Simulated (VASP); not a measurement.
# HfO2 (Fm-3m) in VASP: single point with PBE+D3(BJ)

Aim: the single point of HfO2 with PBE+D3(BJ).

Program: VASP 6.6.1. These are calculated values, not measurements. Logs are shortened: lines on timing, memory, paths and dates and some standing lists are left out, and cuts for length are marked.

## 1. The cell of the first run

The structure is cubic, space group Fm-3m (No. 225). The conventional cell has a = 5.073 Å, b = 5.073 Å, c = 5.073 Å, α = 90.00°, β = 90.00°, γ = 90.00°. Within 2.9 Å of Hf (site symmetry m-3m) lie 8 O at 2.20 Å. O (site symmetry -43m) has 4 Hf at 2.20 Å and 6 O at 2.54 Å within 2.9 Å.

## 2. Single point, PBE+D3(BJ)

Contents of INCAR:

```
PREC = Accurate ; ENCUT = 600
EDIFF = 1E-6 ; ISMEAR = 0
SIGMA = 0.02 ; LREAL = False
LASPH = True ; NELM = 120
ALGO = Normal ; ISIF = 2
LWAVE = False ; LCHARG = False
GGA = PE ; IVDW = 12
NBANDS = 18 ; GGA_COMPAT = False
```

Contents of KPOINTS:

```
Automatic mesh
0
Gamma
  8 8 8
```

Contents of POSCAR:

```
HfO2
1.0
    0.0000000000      2.5366835068      2.5366835068
    2.5366835068      0.0000000000      2.5366835068
    2.5366835068      2.5366835068      0.0000000000
Hf O
1 2
Direct
    0.0000000000      0.0000000000      0.0000000000
    0.2500000000      0.2500000000      0.2500000000
    0.7500000000      0.7500000000      0.7500000000
```

Potentials or basis: VASP PAW PBE potentials, release 64 (Hf_pv, O).

Launch:

```console
$ cat potpaw_PBE.64/Hf_pv/POTCAR potpaw_PBE.64/O/POTCAR > POTCAR
$ mpirun -np 1 vasp_std > vasp.out
```

OUTCAR:

```text
PREC = Accurate
   ENCUT = 600
   EDIFF = 1E-6
   ISMEAR = 0
   LREAL = False
   LASPH = True
   NELM = 120
   ISIF = 2
   GGA = PE
   IVDW = 12
 IVDW          = 12

 ion  position               nearest neighbor table
   1  0.000  0.000  0.000-   3 2.20   3 2.20   3 2.20   2 2.20   3 2.20   2 2.20   2 2.20   2 2.20

   2  0.250  0.250  0.250-   1 2.20   1 2.20   1 2.20   1 2.20
   3  0.750  0.750  0.750-   1 2.20   1 2.20   1 2.20   1 2.20

  LATTYP: Found a face centered cubic cell.
 ALAT       =     5.0733670136

  Lattice vectors:

 A1 = (   0.0000000000,   2.5366835068,   2.5366835068)
 A2 = (   2.5366835068,   0.0000000000,   2.5366835068)
 A3 = (   2.5366835068,   2.5366835068,   0.0000000000)

Analysis of symmetry for initial positions (statically):
=====================================================================
 Subroutine PRICEL returns:
 Original cell was already a primitive cell.

 Routine SETGRP: Setting up the symmetry group for a
 face centered cubic supercell.

 Subroutine GETGRP returns: Found 48 space group operations
 (whereof 48 operations were pure point group operations)
 out of a pool of 48 trial point group operations.

The static configuration has the point symmetry O_h .

Analysis of symmetry for dynamics (positions and initial velocities):
=====================================================================
 Subroutine PRICEL returns:
 Original cell was already a primitive cell.

 Routine SETGRP: Setting up the symmetry group for a
 face centered cubic supercell.

 Subroutine GETGRP returns: Found 48 space group operations
 (whereof 48 operations were pure point group operations)
 out of a pool of 48 trial point group operations.

The dynamic configuration has the point symmetry O_h .

 Subroutine INISYM returns: Found 48 space group operations
 (whereof 48 operations are pure point group operations),
 and found     1 'primitive' translations

----------------------------------------------------------------------------------------

                                     Primitive cell

  volume of cell :      32.6459

  direct lattice vectors                    reciprocal lattice vectors
     0.000000000  2.536683507  2.536683507    -0.197107758  0.197107758  0.197107758
     2.536683507  0.000000000  2.536683507     0.197107758 -0.197107758  0.197107758
     2.536683507  2.536683507  0.000000000     0.197107758  0.197107758 -0.197107758

  length of vectors
     3.587412219  3.587412219  3.587412219     0.341400652  0.341400652  0.341400652

  position of ions in fractional coordinates (direct lattice)
     0.000000000  0.000000000  0.000000000
     0.250000000  0.250000000  0.250000000
     0.750000000  0.750000000  0.750000000

  ion indices of the primitive-cell ions
   primitive index   ion index
                 1           1
                 2           2
                 3           3

----------------------------------------------------------------------------------------

 KPOINTS: Automatic mesh

Automatic generation of k-mesh.
 Grid dimensions read from file:
 generate k-points for:    8    8    8

 Generating k-lattice:

  Cartesian coordinates                     Fractional coordinates (reciprocal lattice)
    -0.024638470  0.024638470  0.024638470     0.125000000  0.000000000  0.000000000
     0.024638470 -0.024638470  0.024638470     0.000000000  0.125000000  0.000000000
     0.024638470  0.024638470 -0.024638470     0.000000000  0.000000000  0.125000000

  Length of vectors
     0.042675082  0.042675082  0.042675082

  Shift w.r.t. Gamma in fractional coordinates (k-lattice)
     0.000000000  0.000000000  0.000000000

 Subroutine IBZKPT returns following result:
 ===========================================

 Found     29 irreducible k-points:

 Following reciprocal coordinates:
            Coordinates               Weight
  0.000000  0.000000  0.000000      1.000000
  0.125000  0.000000  0.000000      8.000000
  0.250000  0.000000  0.000000      8.000000
  0.375000  0.000000  0.000000      8.000000
  0.500000  0.000000  0.000000      4.000000
  0.125000  0.125000  0.000000      6.000000
[... 16 lines left out ...]
  0.500000  0.250000  0.125000     48.000000
 -0.375000  0.250000  0.125000     24.000000
 [... further k-points ...]
   k-points           NKPTS =     29   k-points in BZ     NKDIM =     29   number of bands    NBANDS=     18
   number of dos      NEDOS =    301   number of ions     NIONS =      3
   total plane-waves  NPLWV =  27000
   dimension x,y,z NGX =    30 NGY =   30 NGZ =   30
   dimension x,y,z NGXF=    60 NGYF=   60 NGZF=   60
   ions per type =               1   2
   NGX,Y,Z   is equivalent  to a cutoff of  13.90, 13.90, 13.90 a.u.
   NGXF,Y,Z  is equivalent  to a cutoff of  27.80, 27.80, 27.80 a.u.
 SYSTEM =  unknown system
   PREC   = accura    normal or accurate (medium, high low for compatibility)
   ISTART =      0    job   : 0-new  1-cont  2-samecut
   ICHARG =      2    charge: 1-file 2-atom 10-const
   ISPIN  =      1    spin polarized calculation?
   LNONCOLLINEAR =      F non collinear calculations
   LSORBIT =      F    spin-orbit coupling
   LASPH  =      T    aspherical Exc in radial PAW
   ENCUT  =  600.0 eV  44.10 Ry    6.64 a.u.   7.16  7.16  7.16*2*pi/ulx,y,z
   NELM   =    120;   NELMIN=  2; NELMDL= -5     # of ELM steps
   EDIFF  = 0.1E-05   stopping-criterion for ELM
   LREAL  =      F    real-space projection
   EDIFFG = 0.1E-04   stopping-criterion for IOM
   NSW    =      0    number of steps for IOM
   IBRION =     -1    ionic relax: 0-MD 1-quasi-New 2-CG
   NFREE  =      0    steps in history (QN), initial steepest desc. (CG)
   ISIF   =      2    stress and relaxation
   ISYM   =      2    0-nonsym 1-usesym 2-fastsym
   POTIM  = 0.5000    time-step for ionic-motion
   TEBEG  =    0.0;   TEEND  =   0.0 temperature during run
   PSTRESS=    0.0 pullay stress
   NELECT =      22.0000    total number of electrons
   NUPDOWN=      -1.0000    fix difference up-down
   EMIN   =  10.00;   EMAX   =-10.00  energy-range for DOS
   EFERMI =   0.00;   METHOD = LEGACY
   ISMEAR =     0;   SIGMA  =   0.02  broadening in eV -4-tet -1-fermi 0-gaus
   EFERMI_NEDOS =   21; number of points for ismear=-14 and -15
   IALGO  =     38    algorithm
   IMIX   =      4    mixing-type and parameters
     AMIX     =   0.40;   BMIX     =  1.00
     AMIX_MAG =   1.60;   BMIX_MAG =  1.00
  volume/ion in A,a.u.               =      10.88        73.44
  Fermi-wavevector in a.u.,A,eV,Ry     =   1.435289  2.712303 28.028754  2.060055
  Thomas-Fermi vector in A             =   2.554604
   LORBIT       =      0    0 simple, 1 ext, 2 COOP (PROOUT), +10 PAW based schemes
   GGA     = PE    functional components
   LHFCALC =     F    Hartree Fock is set to
   AEXX    =    0.0000 exact exchange contribution
   IVDW    =    12    specifies the selected vdW correction
   LEPSILON=     F    determine dielectric tensor
   LRPA    =     F    only Hartree local field effects (RPA)
 non-spin polarized calculation
 Gauss-broadening in eV      SIGMA  =   0.02
  energy-cutoff  :      600.00
  volume of cell :       32.65
 maximum number of plane-waves:      1106
 NGX is ok and might be reduce to    30
   NGX = 15   NGY = 15   NGZ = 15

 number of electron      21.9999996 magnetization

 Free energy of the ion-electron system (eV)
  ---------------------------------------------------
  ext. energy  EPLUGINS =         0.00000000
  ---------------------------------------------------
  free energy    TOTEN  =       -30.25371923 eV

  energy without entropy =      -30.25371923  energy(sigma->0) =      -30.25371923

 E-fermi :   4.4642     XC(G=0): -11.8277

 val. band max:        4.2598078755   @ k =   0.5000   0.5000   0.0000
 cond. band min:       8.0575578326   @ k =   0.5000   0.5000   0.0000
 fundamental gap:      3.7977499572
 Fermi energy:         4.4642139624

 k-point     1 :       0.0000    0.0000    0.0000
  band No.  band energies     occupation
      1     -25.4353      2.00000
      2     -25.4353      2.00000
      3     -25.4353      2.00000
      4     -14.4588      2.00000
      5     -11.4369      2.00000
      6      -1.0699      2.00000
[... 10 lines left out ...]
     17      14.6570      0.00000
     18      17.7973      0.00000

 k-point     2 :       0.1250    0.0000    0.0000
  band No.  band energies     occupation
      1     -25.5020      2.00000
      2     -25.4425      2.00000
      3     -25.4425      2.00000
      4     -14.2519      2.00000
      5     -11.6054      2.00000
      6      -0.9198      2.00000
[... 10 lines left out ...]
     17      14.3935      0.00000
     18      17.7097      0.00000

 k-point     3 :       0.2500    0.0000    0.0000
  band No.  band energies     occupation
      1     -25.6571      2.00000
      2     -25.4600      2.00000
      3     -25.4600      2.00000
      4     -13.7615      2.00000
      5     -11.9462      2.00000
      6      -0.5484      2.00000
[... 10 lines left out ...]
     17      13.9194      0.00000
     18      16.9077      0.00000

 k-point     4 :       0.3750    0.0000    0.0000
  band No.  band energies     occupation
      1     -25.8042      2.00000
      2     -25.4774      2.00000
      3     -25.4774      2.00000
      4     -13.3405      2.00000
      5     -12.1425      2.00000
      6      -0.1787      2.00000
[... 10 lines left out ...]
     17      13.7981      0.00000
     18      16.4326      0.00000

 k-point     5 :       0.5000    0.0000    0.0000
  band No.  band energies     occupation
      1     -25.8631      2.00000
      2     -25.4845      2.00000
      3     -25.4845      2.00000
      4     -13.2286      2.00000
      5     -12.1393      2.00000
      6      -0.0348      2.00000
[... 10 lines left out ...]
     17      13.6200      0.00000
     18      16.7818      0.00000

 k-point     6 :       0.1250    0.1250    0.0000
  band No.  band energies     occupation
      1     -25.5076      2.00000
      2     -25.4532      2.00000
      3     -25.4532      2.00000
      4     -14.1790      2.00000
      5     -11.6624      2.00000
      6      -0.9003      2.00000
[... 10 lines left out ...]
     17      14.3226      0.00000
     18      17.6718      0.00000

 k-point     7 :       0.2500    0.1250    0.0000
  band No.  band energies     occupation
      1     -25.6221      2.00000
      2     -25.4731      2.00000
      3     -25.4721      2.00000
      4     -13.7682      2.00000
      5     -11.9494      2.00000
      6      -0.6212      2.00000
[... 10 lines left out ...]
     17      13.9944      0.00000
     18      17.3951      0.00000

 k-point     8 :       0.3750    0.1250    0.0000
  band No.  band energies     occupation
      1     -25.7592      2.00000
      2     -25.5015      2.00000
      3     -25.4905      2.00000
      4     -13.2949      2.00000
      5     -12.1989      2.00000
      6      -0.3006      2.00000
[... 10 lines left out ...]
     17      14.3087      0.00000
     18      16.8326      0.00000
[... 229 lines left out ...]
     17      16.3538      0.00000
     18      17.7147      0.00000

 k-point    20 :      -0.3750    0.3750    0.0000
  band No.  band energies     occupation
      1     -25.7982      2.00000
      2     -25.6623      2.00000
      3     -25.5336      2.00000
      4     -12.6585      2.00000
      5     -12.3919      2.00000
      6      -1.5385      2.00000
[... 10 lines left out ...]
     17      16.8937      0.00000
     18      17.6739      0.00000

 k-point    21 :       0.5000    0.5000    0.0000
  band No.  band energies     occupation
      1     -25.8879      2.00000
      2     -25.5571      2.00000
      3     -25.5571      2.00000
      4     -12.7165      2.00000
      5     -12.3089      2.00000
      6      -2.1945      2.00000
[... 10 lines left out ...]
     17      17.4706      0.00000
     18      17.6854      0.00000

 k-point    22 :       0.3750    0.2500    0.1250
  band No.  band energies     occupation
      1     -25.7041      2.00000
      2     -25.5307      2.00000
      3     -25.4824      2.00000
      4     -13.3407      2.00000
      5     -12.2010      2.00000
      6      -0.5498      2.00000
[... 10 lines left out ...]
     17      14.1042      0.00000
     18      17.4490      0.00000

 k-point    23 :       0.5000    0.2500    0.1250
  band No.  band energies     occupation
      1     -25.7763      2.00000
      2     -25.5855      2.00000
      3     -25.5021      2.00000
      4     -12.9580      2.00000
      5     -12.3538      2.00000
      6      -0.5528      2.00000
[... 10 lines left out ...]
     17      15.0228      0.00000
     18      17.3017      0.00000

 k-point    24 :      -0.3750    0.2500    0.1250
  band No.  band energies     occupation
      1     -25.8045      2.00000
      2     -25.6073      2.00000
      3     -25.5119      2.00000
      4     -12.8736      2.00000
      5     -12.3262      2.00000
      6      -0.5562      2.00000
[... 10 lines left out ...]
     17      15.2382      0.00000
     18      17.2954      0.00000

 [... further k-points ...]

------------------------ aborting loop because EDIFF is reached ----------------------------------------

 Edisp (eV)   -0.71713

 E8    (eV) :    -0.3132

  FORCE on cell =-STRESS in cart. coord.  units (eV):
  Direction    XX          YY          ZZ          XY          YZ          ZX
  --------------------------------------------------------------------------------------
  -------------------------------------------------------------------------------------
  Total      -0.83295    -0.83295    -0.83295     0.00000     0.00000     0.00000
  in kB     -40.87927   -40.87927   -40.87927     0.00000     0.00000     0.00000
  external pressure =      -40.88 kB  Pullay stress =        0.00 kB

 VOLUME and BASIS-vectors are now :
 -----------------------------------------------------------------------------
  energy-cutoff  :      600.00
  volume of cell :       32.65
      direct lattice vectors                 reciprocal lattice vectors
     0.000000000  2.536683507  2.536683507    -0.197107758  0.197107758  0.197107758
     2.536683507  0.000000000  2.536683507     0.197107758 -0.197107758  0.197107758
     2.536683507  2.536683507  0.000000000     0.197107758  0.197107758 -0.197107758

 POSITION                                       TOTAL-FORCE (eV/Angst)
 -----------------------------------------------------------------------------------
      0.00000      0.00000      0.00000         0.000000     -0.000000      0.000000
      1.26834      1.26834      1.26834        -0.000000      0.000000     -0.000000
      3.80503      3.80503      3.80503        -0.000000      0.000000     -0.000000
 -----------------------------------------------------------------------------------
    total drift:                                0.000000     -0.000000      0.000000

  FREE ENERGIE OF THE ION-ELECTRON SYSTEM (eV)
  ---------------------------------------------------
  free  energy   TOTEN  =       -30.9708443872 eV

  energy  without entropy=      -30.9708443872  energy(sigma->0) =      -30.97084439
```

It took 17 s on 1 thread of Intel Xeon 8481C, shared host; peak memory 0.19 GiB.

What came out:

```yaml
Free_energy: -30.9708 eV
Pressure: -4.1 GPa
Band_gap_on_the_k_mesh: 3.80 eV
Dispersion_energy_per_atom: -0.239 eV
```

Levels at points of the mesh, in eV from the valence-band top:
| k point | band 8 | band 9 | band 10 | band 11 | band 12 | band 13 | band 14 | band 15 |
| --- | --- | --- | --- | --- | --- | --- | --- | --- |
| (0.00, 0.00, 0.00) | -5.33 | -0.61 | -0.61 | -0.61 | 3.88 | 3.88 | 5.82 | 10.40 |
| (0.50, 0.00, 0.00) | -3.04 | -2.72 | -1.83 | -1.83 | 4.60 | 4.60 | 6.97 | 9.06 |
| (0.50, 0.50, 0.00) | -3.46 | -1.52 | -1.52 | 0.00 | 3.80 | 5.49 | 6.62 | 8.14 |

Caveat: the cell stands under tension; spin-orbit coupling is left out, which moves the levels of the heavy elements. A k mesh can miss the band edges.
